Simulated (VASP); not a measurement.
# Ge (P6_3/mmc) in VASP: relaxation of cell and atoms with PBE

Aim: the relaxation of cell and atoms of Ge with PBE.

All numbers are computed with VASP 6.6.1; they aren't measurements. Logs are shortened: lines on timing, memory, paths and dates and some standing lists are left out, and cuts for length are marked.

### Step 1. The cell of the first run

The structure is hexagonal, space group P6_3/mmc (No. 194). The conventional cell has a = 3.003 Å, b = 3.003 Å, c = 4.865 Å, α = 90.00°, β = 90.00°, γ = 120.00°. Within 3.9 Å of Ge (site symmetry -6m2) lie 12 Ge at 2.99 to 3.00 Å.

This isn't the form of Ge at room conditions, which is diamond.

### Step 2. Relaxation of cell and atoms, PBE

The input, INCAR:

```
PREC     = Accurate       # precision mode
ENCUT    = 600            # plane-wave cutoff, eV
EDIFF    = 1E-7           # SCF threshold, eV
ISMEAR   = -1             # smearing method
SIGMA    = 0.1            # smearing width, eV
LREAL    = False          # projectors in reciprocal space
LASPH    = True           # aspherical terms in the spheres
NELM     = 100            # most SCF steps
ALGO     = Normal         # electronic algorithm
ISIF     = 3              # what is computed and relaxed
LWAVE    = False          # write WAVECAR
LCHARG   = False          # write CHGCAR
GGA      = PE             # functional
IBRION   = 2              # ionic algorithm
NSW      = 60             # ionic steps
EDIFFG   = -0.005         # ionic threshold
```

The input, KPOINTS:

```
regular mesh
0
Gamma
  14 14 8
```

The input, POSCAR:

```
Ge
1.0
    3.0031658500      0.0000000000      0.0000000000
   -1.5015829250      2.6008179178      0.0000000000
    0.0000000000      0.0000000000      4.8651286769
Ge
2
Direct
    0.3333333333      0.6666666667      0.2500000000
    0.6666666667      0.3333333333      0.7500000000
```

Potentials or basis: VASP PAW PBE potentials, release 64 (Ge_d).

Command:

```
$ cat potpaw_PBE.64/Ge_d/POTCAR > POTCAR
$ mpirun -np 1 vasp_std > vasp.out
```

OUTCAR:

```text
PREC = Accurate
   ENCUT = 600
   EDIFF = 1E-7
   ISMEAR = -1
   LREAL = False
   LASPH = True
   NELM = 100
   ISIF = 3
   GGA = PE
   IBRION = 2
   NSW = 60
   EDIFFG = -0.005

 ion  position               nearest neighbor table
   1  0.333  0.667  0.250-
   2  0.667  0.333  0.750-

  LATTYP: Found a hexagonal cell.
 ALAT       =     3.0031658500
 C/A-ratio  =     1.6200000000

  Lattice vectors:

 A1 = (   3.0031658500,   0.0000000000,   0.0000000000)
 A2 = (  -1.5015829250,   2.6008179178,   0.0000000000)
 A3 = (   0.0000000000,   0.0000000000,   4.8651286769)

Analysis of symmetry for initial positions (statically):
=====================================================================
 Subroutine PRICEL returns:
 Original cell was already a primitive cell.

 Routine SETGRP: Setting up the symmetry group for a
 hexagonal supercell.

 Subroutine GETGRP returns: Found 24 space group operations
 (whereof 12 operations were pure point group operations)
 out of a pool of 24 trial point group operations.

The static configuration has the point symmetry D_3d.
 The point group associated with its full space group is D_6h.

Analysis of symmetry for dynamics (positions and initial velocities):
=====================================================================
 Subroutine PRICEL returns:
 Original cell was already a primitive cell.

 Routine SETGRP: Setting up the symmetry group for a
 hexagonal supercell.

 Subroutine GETGRP returns: Found 24 space group operations
 (whereof 12 operations were pure point group operations)
 out of a pool of 24 trial point group operations.

The dynamic configuration has the point symmetry D_3d.
 The point group associated with its full space group is D_6h.

 Subroutine INISYM returns: Found 24 space group operations
 (whereof 12 operations are pure point group operations),
 and found     1 'primitive' translations

----------------------------------------------------------------------------------------

                                     Primitive cell

  volume of cell :      38.0000

  direct lattice vectors                    reciprocal lattice vectors
     3.003165850  0.000000000  0.000000000     0.332981943  0.192247214  0.000000000
    -1.501582925  2.600817918  0.000000000     0.000000000  0.384494429  0.000000000
     0.000000000  0.000000000  4.865128677     0.000000000  0.000000000  0.205544409
[... 86 lines left out ...]
   EDIFFG = -.5E-02   stopping-criterion for IOM
   NSW    =     60    number of steps for IOM
   IBRION =      2    ionic relax: 0-MD 1-quasi-New 2-CG
   NFREE  =      1    steps in history (QN), initial steepest desc. (CG)
   ISIF   =      3    stress and relaxation
   ISYM   =      2    0-nonsym 1-usesym 2-fastsym
   POTIM  = 0.5000    time-step for ionic-motion
   TEBEG  =    0.0;   TEEND  =   0.0 temperature during run
   PSTRESS=    0.0 pullay stress
   NELECT =      28.0000    total number of electrons
   NUPDOWN=      -1.0000    fix difference up-down
   EMIN   =  10.00;   EMAX   =-10.00  energy-range for DOS
   EFERMI =   0.00;   METHOD = LEGACY
   ISMEAR =    -1;   SIGMA  =   0.10  broadening in eV -4-tet -1-fermi 0-gaus
   EFERMI_NEDOS =   21; number of points for ismear=-14 and -15
   IALGO  =     38    algorithm
   IMIX   =      4    mixing-type and parameters
     AMIX     =   0.40;   BMIX     =  1.00
     AMIX_MAG =   1.60;   BMIX_MAG =  1.00
  volume/ion in A,a.u.               =      19.00       128.22
  Fermi-wavevector in a.u.,A,eV,Ry     =   1.478653  2.794249 29.747983  2.186415
  Thomas-Fermi vector in A             =   2.592908
   LORBIT       =      0    0 simple, 1 ext, 2 COOP (PROOUT), +10 PAW based schemes
   GGA     = PE    functional components
   LHFCALC =     F    Hartree Fock is set to
   AEXX    =    0.0000 exact exchange contribution
   IVDW    =     0    specifies the selected vdW correction
   LEPSILON=     F    determine dielectric tensor
   LRPA    =     F    only Hartree local field effects (RPA)
 conjugate gradient relaxation of ions
 non-spin polarized calculation
  energy-cutoff  :      600.00
  volume of cell :       38.00
 maximum number of plane-waves:      1294
 NGX is ok and might be reduce to    24

--------------------------------------- Ionic step        1  -------------------------------------------

 number of electron      28.0000030 magnetization

 Free energy of the ion-electron system (eV)
  ---------------------------------------------------
  ext. energy  EPLUGINS =         0.00000000
  ---------------------------------------------------
  free energy    TOTEN  =        -8.38027626 eV

  energy without entropy =       -8.34505531  energy(sigma->0) =       -8.36266578

------------------------ aborting loop because EDIFF is reached ----------------------------------------

  FORCE on cell =-STRESS in cart. coord.  units (eV):
  Direction    XX          YY          ZZ          XY          YZ          ZX
  --------------------------------------------------------------------------------------
  -------------------------------------------------------------------------------------
  Total        0.1053208      0.1053208      0.8503943     -0.0000000      0.0000000      0.0000000
  in kB        4.4405932      4.4405932     35.8548031     -0.0000000      0.0000000      0.0000000
  external PRESSURE =      14.9119965 kB  Pullay stress =       0.0000000 kB
[... 275 lines left out ...]
--------------------------------------- Ionic step        9  -------------------------------------------

 number of electron      28.0000003 magnetization

 Free energy of the ion-electron system (eV)
  ---------------------------------------------------
  ext. energy  EPLUGINS =         0.00000000
  ---------------------------------------------------
  free energy    TOTEN  =        -8.40168738 eV

  energy without entropy =       -8.37448739  energy(sigma->0) =       -8.38808739

 E-fermi :   6.4750     XC(G=0): -11.1602

 val. band max:        6.4712493049   @ k =   0.2857   0.2143   0.5000
 cond. band min:       6.5128364714   @ k =   0.2857   0.2857   0.2500
 fundamental gap:      0.0415871665
 Fermi energy:         6.4750000735

 k-point     1 :       0.0000    0.0000    0.0000
  band No.  band energies     occupation
      1     -18.2435      2.00000
      2     -18.2377      2.00000
      3     -18.2326      2.00000
      4     -18.2326      2.00000
      5     -18.2272      2.00000
      6     -18.2272      2.00000
[... 481 lines left out ...]
      5     -18.2038      2.00000
      6     -18.1878      2.00000
[... 10 lines left out ...]
     17       7.3355      0.00037
     18       7.9809      0.00000

 [... further k-points ...]
[... 5 lines left out ...]
  --------------------------------------------------------------------------------------
  -------------------------------------------------------------------------------------
  Total        0.0011220      0.0011220     -0.0066091      0.0000000      0.0000000      0.0000000
  in kB        0.0463359      0.0463359     -0.2729474      0.0000000      0.0000000      0.0000000
  external PRESSURE =      -0.0600918 kB  Pullay stress =       0.0000000 kB
[... 17 lines left out ...]
  FREE ENERGIE OF THE ION-ELECTRON SYSTEM (eV)
  ---------------------------------------------------
  free  energy   TOTEN  =        -8.4016873840 eV

  energy  without entropy=       -8.3744873931  energy(sigma->0) =       -8.38808739

 reached required accuracy - stopping structural energy minimisation
```

OSZICAR:

```text
N       E                     dE             d eps       ncg     rms          rms(c)
DAV:   1     0.160682587953E+03    0.16068E+03   -0.16393E+04  4412   0.478E+03
DAV:   2     0.104847444455E+02   -0.15020E+03   -0.14773E+03  4336   0.545E+02
[... 76 lines left out ...]
   8 F= -.84016859E+01 E0= -.83880967E+01  d E =-.188353E-02
       N       E                     dE             d eps       ncg     rms          rms(c)
DAV:   1    -0.840169358831E+01   -0.76807E-05   -0.10580E-04  5696   0.115E-01    0.148E-02
DAV:   2    -0.840168935897E+01    0.42293E-05   -0.58812E-06  5594   0.555E-02    0.891E-03
DAV:   3    -0.840168728555E+01    0.20734E-05   -0.38257E-06  6530   0.422E-02    0.963E-04
DAV:   4    -0.840168738400E+01   -0.98448E-07   -0.78778E-07  4238   0.137E-02
   9 F= -.84016874E+01 E0= -.83880874E+01  d E =-.148457E-05
```

CONTCAR:

```text
Ge
   1.00000000000000
     2.9685805303928725   -0.0000000000000000   -0.0000000000000000
    -1.4842902651964363    2.5708661524249243    0.0000000000000000
    -0.0000000000000000   -0.0000000000000000    5.0832863994685251
  Ge
     2
Direct
     0.3333333332999970    0.6666666667000030    0.2500000000000000
     0.6666666667000030    0.3333333332999970    0.7500000000000000

  0.00000000E+00  0.00000000E+00  0.00000000E+00
  0.00000000E+00  0.00000000E+00  0.00000000E+00
```

Wall time 3.6 min (1 thread of Intel Xeon Platinum 8488C (Sapphire Rapids), shared host); peak memory 0.22 GiB.

What came out:

```
Free energy                           : -8.4017 eV
Relaxed volume                        : 19.40 Å³/atom
Relaxed cell                          : a = 2.969 Å, b = 2.969 Å, c = 5.083 Å, α = 90.00°, β = 90.00°, γ = 120.00°
Space group after relaxing (to 0.1 Å) : P6_3/mmc (No. 194)
Energy gained by relaxing             : 10.7 meV/atom
Ionic steps                           : 9
Pressure after relaxing               : 0.0 GPa
Band gap on the k mesh                : zero (bands 14 and 15 overlap by 9.63 eV)
```

Step by step:
```
step  energy change (eV)  largest force (eV/Å)  pressure (GPa)  volume (Å³)
   1              0.0000                0.0000            1.49        38.00
   2             -0.0121                0.0000           -0.15        38.98
   3             -0.0135                0.0000           -1.20        39.61
   4             -0.0195                0.0000           -1.01        39.40
   5             -0.0195                0.0000           -0.97        39.38
   6             -0.0213                0.0000            0.27        38.61
   7             -0.0214                0.0000            0.04        38.78
   8             -0.0214                0.0000           -0.06        38.80
   9             -0.0214                0.0000           -0.01        38.79
```

Final structure:
```cif
data_structure
_symmetry_space_group_name_H-M 'P 1'
_symmetry_Int_Tables_number 1
_cell_length_a 2.9686
_cell_length_b 2.9686
_cell_length_c 5.0833
_cell_angle_alpha 90.000
_cell_angle_beta 90.000
_cell_angle_gamma 120.000
_cell_volume 38.79
loop_
_atom_site_label
_atom_site_type_symbol
_atom_site_fract_x
_atom_site_fract_y
_atom_site_fract_z
_atom_site_occupancy
Ge1 Ge 0.33333 0.66667 0.25000 1
Ge2 Ge 0.66667 0.33333 0.75000 1
```

Levels at points of the mesh, in eV from the Fermi level:
| k point | band 11 | band 12 | band 13 | band 14 | band 15 | band 16 | band 17 | band 18 |
| --- | --- | --- | --- | --- | --- | --- | --- | --- |
| (0.00, 0.00, 0.00) | -12.93 | -8.36 | -5.47 | 7.28 | 7.28 | 7.93 | 8.94 | 8.94 |
| (0.50, 0.00, 0.00) | -7.97 | -6.74 | -2.96 | -1.99 | -0.77 | 1.39 | 3.09 | 6.73 |
| (0.00, 0.00, 0.50) | -11.52 | -11.52 | 0.48 | 0.48 | 8.15 | 8.15 | 8.15 | 8.15 |
| (0.50, 0.00, 0.50) | -6.81 | -6.81 | -4.68 | -4.68 | 4.13 | 4.13 | 4.44 | 4.44 |

The gap in the log of VASP goes by the Fermi energy; the results here count the filled bands.